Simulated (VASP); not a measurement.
AgI2: relaxation of cell and atoms with PBE+D3(BJ)

AgI2:

```
Ag I
1.0
     4.23481    0.00000    0.00000
    -2.11741    3.66745    0.00000
     0.00000    0.00000    5.92108
Ag I
1 2
Direct
  0.00000 0.00000 0.00000
  0.33333 0.66667 0.27546
  0.66667 0.33333 0.72454
```

```yaml
Program: VASP 6.6.1
Task: relaxation of cell and atoms
Functional: PBE
Dispersion: D3(BJ)
Potentials_or_basis: VASP PAW PBE potentials, release 64 (Ag, I)
Cutoff: 600 eV
k_mesh: 12 × 12 × 8
Occupations: gaussian, width 0.1 eV
Spin: no spin polarisation
Dipole_correction: no
Further_INCAR_settings: ALGO = Normal; EDIFF = 1e-07; IBRION = 2; EDIFFG = -0.01; NSW = 100; ISIF = 3
```

* Relaxed volume: 30.67 Å³/atom
* Relaxed cell: a = 4.258 Å, b = 4.258 Å, c = 5.859 Å, α = 90.00°, β = 90.00°, γ = 120.00°
* Space group after relaxing (to 0.05 Å): P-3m1 (No. 164)
* Energy gained by relaxing: 0.5 meV/atom
* Ionic steps: 7
* Pressure after relaxing: 0.0 GPa
* Largest force after relaxing: 0.008 eV/Å
* Dispersion energy per atom: -0.392 eV

Forces on the atoms (eV/Å):
```
Ag   0.000  0.000  0.000
I    0.000  0.000  0.008
I    0.000  0.000 -0.008
```

Step by step:
| step | energy change (eV) | largest force (eV/Å) | pressure (GPa) | volume (Å³) |
| --- | --- | --- | --- | --- |
| 1 | 0.0000 | 0.0479 | -0.08 | 91.96 |
| 2 | -0.0005 | 0.0248 | 0.03 | 91.76 |
| 3 | -0.0008 | 0.0001 | 0.15 | 91.55 |
| 4 | -0.0012 | 0.0019 | 0.06 | 91.78 |
| 5 | -0.0014 | 0.0040 | -0.03 | 92.04 |
| 6 | -0.0014 | 0.0041 | -0.04 | 92.07 |
| 7 | -0.0014 | 0.0079 | -0.01 | 92.00 |

Final structure:
```
Ag I
1.0
     4.25796    0.00000    0.00000
    -2.12898    3.68750    0.00000
     0.00000    0.00000    5.85917
Ag I
1 2
Direct
  0.00000 0.00000 0.00000
  0.33333 0.66667 0.27409
  0.66667 0.33333 0.72591
```

Levels at points of the mesh, in eV from the Fermi level:
| k point | band 9 | band 10 | band 11 | band 12 | band 13 | band 14 | band 15 | band 16 |
| --- | --- | --- | --- | --- | --- | --- | --- | --- |
| (0.00, 0.00, 0.00) | -0.83 | -0.83 | -0.52 | -0.52 | -0.01 | 3.04 | 4.07 | 6.59 |
| (0.50, 0.00, 0.00) | -2.91 | -2.78 | -2.55 | -0.91 | 0.23 | 3.73 | 5.29 | 5.39 |
| (0.00, 0.00, 0.50) | -2.21 | -1.38 | -1.38 | 0.11 | 0.11 | 4.60 | 4.72 | 6.03 |
| (0.50, 0.00, 0.50) | -3.07 | -1.72 | -1.20 | -0.88 | -0.29 | 3.43 | 4.81 | 6.10 |

It took 8.7 min on 1 thread of Intel(R) Xeon(R) Platinum 8488C (Sapphire Rapids) (shared host), peak memory 0.44 GiB.

Caveat: spin-orbit coupling is left out, which moves the levels of the heavy elements; an odd number of electrons without spin polarisation forces a metal; a magnetic or distorted state may lie lower; pairwise dispersion overbinds metals, which lowers pressure and volume.
